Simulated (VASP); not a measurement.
# MgCd4S3 (P6/mmm) in VASP: single point with PBE

Aim: the single point of MgCd4S3 with PBE.

Program: VASP 6.6.1. These are calculated values, not measurements. Logs are shortened: lines on timing, memory, paths and dates and some standing lists are left out, and cuts for length are marked.

**1. The cell of the first run**

It takes space group P6/mmm (No. 191, hexagonal). Conventional cell: a = 4.871 Å, b = 4.871 Å, c = 8.502 Å, α = 90.00°, β = 90.00°, γ = 120.00°. Mg (site symmetry 6/mmm) has 12 Cd at 3.24 Å and 2 S at 4.25 Å within 4.3 Å. Within 3.5 Å of Cd (site symmetry 3m) lie 1 S at 2.65 Å and 4 Cd at 2.81 to 3.20 Å and 3 Mg at 3.24 Å. S (site symmetry -6m2) has 2 Cd at 2.65 Å and 6 S at 2.81 Å within 3.5 Å. S (site symmetry 6/mmm) has 6 S at 2.81 Å within 3.7 Å.

The cell was generated, and may not be a known phase.

**2. Single point, PBE**

Contents of INCAR:

```
SYSTEM = MgCd4S3
ALGO = Normal
EDIFF = 1E-6
ENCUT = 600
GGA = PE
GGA_COMPAT = .False.
ISIF = 2
ISMEAR = 0
LASPH = .True.
LCHARG = .False.
LREAL = .False.
LWAVE = .False.
NBANDS = 44
NELM = 120
PREC = Accurate
SIGMA = 0.2
```

Contents of KPOINTS:

```
k-points
0
Gamma
  3 3 3
  0 0 0
```

Contents of POSCAR:

```
MgCd4S3
1.0
    4.8712655293     -0.0000000024      0.0000000000
   -2.4356327626      4.2186396982      0.0000000000
    0.0000000000      0.0000000000      8.5020943970
Mg Cd S
1 4 3
Direct
    0.0000000000      0.0000000000      0.5000000000
    0.3333333333      0.6666666667      0.6881501353
    0.6666666667      0.3333333333      0.6881501353
    0.6666666667      0.3333333333      0.3118498647
    0.3333333333      0.6666666667      0.3118498647
    0.3333333333      0.6666666667      0.0000000000
    0.6666666667      0.3333333333      0.0000000000
    0.0000000000      0.0000000000      0.0000000000
```

Potentials or basis: VASP PAW PBE potentials, release 64 (Mg, Cd, S).

Launch:

```sh
cat potpaw_PBE.64/Mg/POTCAR potpaw_PBE.64/Cd/POTCAR potpaw_PBE.64/S/POTCAR > POTCAR
mpirun -np 1 vasp_std > vasp.out
```

OUTCAR:

```text
SYSTEM = MgCd4S3
   EDIFF = 1E-6
   ENCUT = 600
   GGA = PE
   ISIF = 2
   ISMEAR = 0
   LASPH = .True.
   LREAL = .False.
   NELM = 120
   PREC = Accurate

 ion  position               nearest neighbor table
   1  0.000  0.000  0.500-   2 3.24   3 3.24   4 3.24   5 3.24   3 3.24   4 3.24   2 3.24   5 3.24
                             3 3.24   4 3.24   2 3.24   5 3.24
   2  0.333  0.667  0.688-   6 2.65   3 2.81   3 2.81   3 2.81   5 3.20   1 3.24   1 3.24   1 3.24

   3  0.667  0.333  0.688-   7 2.65   2 2.81   2 2.81   2 2.81   4 3.20   1 3.24   1 3.24   1 3.24

   4  0.667  0.333  0.312-   7 2.65   5 2.81   5 2.81   5 2.81   3 3.20   1 3.24   1 3.24   1 3.24

   5  0.333  0.667  0.312-   6 2.65   4 2.81   4 2.81   4 2.81   2 3.20   1 3.24   1 3.24   1 3.24

   6  0.333  0.667  0.000-   2 2.65   5 2.65
   7  0.667  0.333  0.000-   3 2.65   4 2.65
   8  0.000  0.000  0.000-

  LATTYP: Found a hexagonal cell.
 ALAT       =     4.8712655293
 C/A-ratio  =     1.7453563855

  Lattice vectors:

 A1 = (   4.8712655293,  -0.0000000024,   0.0000000000)
 A2 = (  -2.4356327626,   4.2186396982,   0.0000000000)
 A3 = (   0.0000000000,   0.0000000000,   8.5020943970)

Analysis of symmetry for initial positions (statically):
=====================================================================
 Subroutine PRICEL returns:
 Original cell was already a primitive cell.

 Routine SETGRP: Setting up the symmetry group for a
 hexagonal supercell.

 Subroutine GETGRP returns: Found 24 space group operations
 (whereof 24 operations were pure point group operations)
 out of a pool of 24 trial point group operations.

The static configuration has the point symmetry D_6h.

Analysis of symmetry for dynamics (positions and initial velocities):
=====================================================================
 Subroutine PRICEL returns:
 Original cell was already a primitive cell.

 Routine SETGRP: Setting up the symmetry group for a
 hexagonal supercell.

 Subroutine GETGRP returns: Found 24 space group operations
 (whereof 24 operations were pure point group operations)
 out of a pool of 24 trial point group operations.

The dynamic configuration has the point symmetry D_6h.

 Subroutine INISYM returns: Found 24 space group operations
 (whereof 24 operations are pure point group operations),
 and found     1 'primitive' translations

----------------------------------------------------------------------------------------

                                     Primitive cell

  volume of cell :     174.7190

  direct lattice vectors                    reciprocal lattice vectors
     4.871265529 -0.000000002  0.000000000     0.205285463  0.118521617  0.000000000
    -2.435632763  4.218639698  0.000000000     0.000000000  0.237043235  0.000000000
     0.000000000  0.000000000  8.502094397     0.000000000  0.000000000  0.117618078

  length of vectors
     4.871265529  4.871265529  8.502094397     0.237043235  0.237043235  0.117618078

  position of ions in fractional coordinates (direct lattice)
     0.000000000  0.000000000  0.500000000
     0.333333333  0.666666667  0.688150135
     0.666666667  0.333333333  0.688150135
     0.666666667  0.333333333  0.311849865
     0.333333333  0.666666667  0.311849865
     0.333333333  0.666666667  0.000000000
     0.666666667  0.333333333  0.000000000
     0.000000000  0.000000000  0.000000000

  ion indices of the primitive-cell ions
   primitive index   ion index
                 1           1
                 2           2
                 3           3
                 4           4
                 5           5
                 6           6
                 7           7
                 8           8

----------------------------------------------------------------------------------------

 KPOINTS: k-points

Automatic generation of k-mesh.
 Grid dimensions read from file:
 generate k-points for:    3    3    3

 Generating k-lattice:

  Cartesian coordinates                     Fractional coordinates (reciprocal lattice)
     0.068428488  0.039507206  0.000000000     0.333333333 -0.000000000  0.000000000
     0.000000000  0.079014412  0.000000000    -0.000000000  0.333333333  0.000000000
     0.000000000  0.000000000  0.039206026     0.000000000  0.000000000  0.333333333

  Length of vectors
     0.079014412  0.079014412  0.039206026

  Shift w.r.t. Gamma in fractional coordinates (k-lattice)
     0.000000000  0.000000000  0.000000000

 Subroutine IBZKPT returns following result:
 ===========================================

 Found      6 irreducible k-points:

 Following reciprocal coordinates:
            Coordinates               Weight
  0.000000  0.000000  0.000000      1.000000
  0.333333  0.000000  0.000000      6.000000
  0.333333  0.333333  0.000000      2.000000
  0.000000  0.000000  0.333333      2.000000
  0.333333  0.000000  0.333333     12.000000
  0.333333  0.333333  0.333333      4.000000
   k-points           NKPTS =      6   k-points in BZ     NKDIM =      6   number of bands    NBANDS=     44
   number of dos      NEDOS =    301   number of ions     NIONS =      8
   total plane-waves  NPLWV = 112000
   dimension x,y,z NGX =    40 NGY =   40 NGZ =   70
   dimension x,y,z NGXF=    80 NGYF=   80 NGZF=  140
   ions per type =               1   4   3
   NGX,Y,Z   is equivalent  to a cutoff of  13.65, 13.65, 13.69 a.u.
   NGXF,Y,Z  is equivalent  to a cutoff of  27.30, 27.30, 27.37 a.u.
 SYSTEM =  MgCd4S3
   PREC   = accura    normal or accurate (medium, high low for compatibility)
   ISTART =      0    job   : 0-new  1-cont  2-samecut
   ICHARG =      2    charge: 1-file 2-atom 10-const
   ISPIN  =      1    spin polarized calculation?
   LNONCOLLINEAR =      F non collinear calculations
   LSORBIT =      F    spin-orbit coupling
   LASPH  =      T    aspherical Exc in radial PAW
   ENCUT  =  600.0 eV  44.10 Ry    6.64 a.u.   9.73  9.73 16.98*2*pi/ulx,y,z
   NELM   =    120;   NELMIN=  2; NELMDL= -5     # of ELM steps
   EDIFF  = 0.1E-05   stopping-criterion for ELM
   LREAL  =      F    real-space projection
   EDIFFG = 0.1E-04   stopping-criterion for IOM
   NSW    =      0    number of steps for IOM
   IBRION =     -1    ionic relax: 0-MD 1-quasi-New 2-CG
   NFREE  =      0    steps in history (QN), initial steepest desc. (CG)
   ISIF   =      2    stress and relaxation
   ISYM   =      2    0-nonsym 1-usesym 2-fastsym
   POTIM  = 0.5000    time-step for ionic-motion
   TEBEG  =    0.0;   TEEND  =   0.0 temperature during run
   PSTRESS=    0.0 pullay stress
   NELECT =      68.0000    total number of electrons
   NUPDOWN=      -1.0000    fix difference up-down
   EMIN   =  10.00;   EMAX   =-10.00  energy-range for DOS
   EFERMI =   0.00;   METHOD = LEGACY
   ISMEAR =     0;   SIGMA  =   0.20  broadening in eV -4-tet -1-fermi 0-gaus
   EFERMI_NEDOS =   21; number of points for ismear=-14 and -15
   IALGO  =     38    algorithm
   IMIX   =      4    mixing-type and parameters
     AMIX     =   0.40;   BMIX     =  1.00
     AMIX_MAG =   1.60;   BMIX_MAG =  1.00
  volume/ion in A,a.u.               =      21.84       147.38
  Fermi-wavevector in a.u.,A,eV,Ry     =   1.195266  2.258724 19.438097  1.428660
  Thomas-Fermi vector in A             =   2.331235
   LORBIT       =      0    0 simple, 1 ext, 2 COOP (PROOUT), +10 PAW based schemes
   GGA     = PE    functional components
   LHFCALC =     F    Hartree Fock is set to
   AEXX    =    0.0000 exact exchange contribution
   IVDW    =     0    specifies the selected vdW correction
   LEPSILON=     F    determine dielectric tensor
   LRPA    =     F    only Hartree local field effects (RPA)
 non-spin polarized calculation
 Gauss-broadening in eV      SIGMA  =   0.20
  energy-cutoff  :      600.00
  volume of cell :      174.72
 maximum number of plane-waves:      5854
 NGX is ok and might be reduce to    40

 number of electron      67.9999997 magnetization

 Free energy of the ion-electron system (eV)
  ---------------------------------------------------
  ext. energy  EPLUGINS =         0.00000000
  ---------------------------------------------------
  free energy    TOTEN  =       -14.04057622 eV

  energy without entropy =      -13.86980004  energy(sigma->0) =      -13.95518813

 E-fermi :   3.1619     XC(G=0): -10.0747

 val. band max:        3.1262955669   @ k =   0.3333   0.0000   0.3333
 cond. band min:       3.2172615605   @ k =   0.3333   0.0000   0.0000
 fundamental gap:      0.0909659936
 Fermi energy:         3.1618994643

 k-point     1 :       0.0000    0.0000    0.0000
  band No.  band energies     occupation
      1     -11.5354      2.00000
      2      -8.0999      2.00000
      3      -7.5128      2.00000
      4      -6.0026      2.00000
      5      -5.9933      2.00000
      6      -5.8933      2.00000
[... 36 lines left out ...]
     43       6.6835      0.00000
     44       8.2644      0.00000

 k-point     2 :       0.3333    0.0000    0.0000
  band No.  band energies     occupation
      1     -10.8376      2.00000
      2      -9.0433      2.00000
      3      -8.1422      2.00000
      4      -6.1572      2.00000
      5      -6.1080      2.00000
      6      -6.0818      2.00000
[... 36 lines left out ...]
     43       9.2100      0.00000
     44       9.6989      0.00000

 k-point     3 :       0.3333    0.3333    0.0000
  band No.  band energies     occupation
      1      -9.7517      2.00000
      2      -9.7517      2.00000
      3      -9.0767      2.00000
      4      -6.3463      2.00000
      5      -6.2910      2.00000
      6      -6.0046      2.00000
[... 36 lines left out ...]
     43       8.3905      0.00000
     44       9.6204      0.00000

 k-point     4 :       0.0000    0.0000    0.3333
  band No.  band energies     occupation
      1     -11.5326      2.00000
      2      -8.0829      2.00000
      3      -7.5029      2.00000
      4      -6.1740      2.00000
      5      -5.8797      2.00000
      6      -5.8797      2.00000
[... 36 lines left out ...]
     43       6.8615      0.00000
     44       8.2543      0.00000

 k-point     5 :       0.3333    0.0000    0.3333
  band No.  band energies     occupation
      1     -10.8342      2.00000
      2      -9.0360      2.00000
      3      -8.1349      2.00000
      4      -6.1786      2.00000
      5      -6.1010      2.00000
      6      -6.0810      2.00000
[... 36 lines left out ...]
     43       8.6624      0.00000
     44       9.5089      0.00000

 k-point     6 :       0.3333    0.3333    0.3333
  band No.  band energies     occupation
      1      -9.7455      2.00000
      2      -9.7455      2.00000
      3      -9.0765      2.00000
      4      -6.3471      2.00000
      5      -6.2889      2.00000
      6      -6.0246      2.00000
[... 36 lines left out ...]
     43       8.3841      0.00000
     44      10.0930      0.00000

------------------------ aborting loop because EDIFF is reached ----------------------------------------

  FORCE on cell =-STRESS in cart. coord.  units (eV):
  Direction    XX          YY          ZZ          XY          YZ          ZX
  --------------------------------------------------------------------------------------
  -------------------------------------------------------------------------------------
  Total        0.3648427      0.3648427      0.4234501     -0.0000000     -0.0000000      0.0000000
  in kB        3.3456160      3.3456160      3.8830470     -0.0000000     -0.0000000      0.0000000
  external PRESSURE =       3.5247597 kB  Pullay stress =       0.0000000 kB

 VOLUME and BASIS-vectors are now :
 -----------------------------------------------------------------------------
  energy-cutoff  :      600.00
  volume of cell :      174.72
      direct lattice vectors                 reciprocal lattice vectors
     4.871265529 -0.000000002  0.000000000     0.205285463  0.118521617  0.000000000
    -2.435632763  4.218639698  0.000000000     0.000000000  0.237043235  0.000000000
     0.000000000  0.000000000  8.502094397     0.000000000  0.000000000  0.117618078

 POSITION                                       TOTAL-FORCE (eV/Angst)
 -----------------------------------------------------------------------------------
      0.00000      0.00000      4.25105         0.000000      0.000000      0.000000
      0.00000      2.81243      5.85072        -0.000000     -0.000000     -0.028948
      2.43563      1.40621      5.85072         0.000000     -0.000000     -0.028948
      2.43563      1.40621      2.65138         0.000000      0.000000      0.028948
      0.00000      2.81243      2.65138        -0.000000      0.000000      0.028948
      0.00000      2.81243      0.00000        -0.000000      0.000000      0.000000
      2.43563      1.40621      0.00000         0.000000     -0.000000     -0.000000
      0.00000      0.00000      0.00000         0.000000      0.000000      0.000000
 -----------------------------------------------------------------------------------
    total drift:                                0.000000     -0.000000      0.000000

  FREE ENERGIE OF THE ION-ELECTRON SYSTEM (eV)
  ---------------------------------------------------
  free  energy   TOTEN  =       -14.0405762165 eV

  energy  without entropy=      -13.8698000389  energy(sigma->0) =      -13.95518813
```

It took 83 s on 1 thread of Intel Xeon (Emerald Rapids), shared host; peak memory 0.34 GiB.

What came out:

| Quantity | Value |
| --- | --- |
| Free energy | -14.0406 eV |
| Pressure | 0.4 GPa |
| Largest force | 0.029 eV/Å |
| Band gap on the k mesh | zero (bands 34 and 35 overlap by 2.01 eV) |

Forces on the atoms (eV/Å):
```
Mg   0.000  0.000  0.000
Cd   0.000  0.000 -0.029
Cd   0.000  0.000 -0.029
Cd   0.000  0.000  0.029
Cd   0.000  0.000  0.029
S    0.000  0.000  0.000
S    0.000  0.000  0.000
S    0.000  0.000  0.000
```

Caveat: the k points lie up to 0.50 Å⁻¹ apart, too coarse for converged energies and pressures of a metal.

The gap in the log of VASP goes by the Fermi energy; the results here count the filled bands.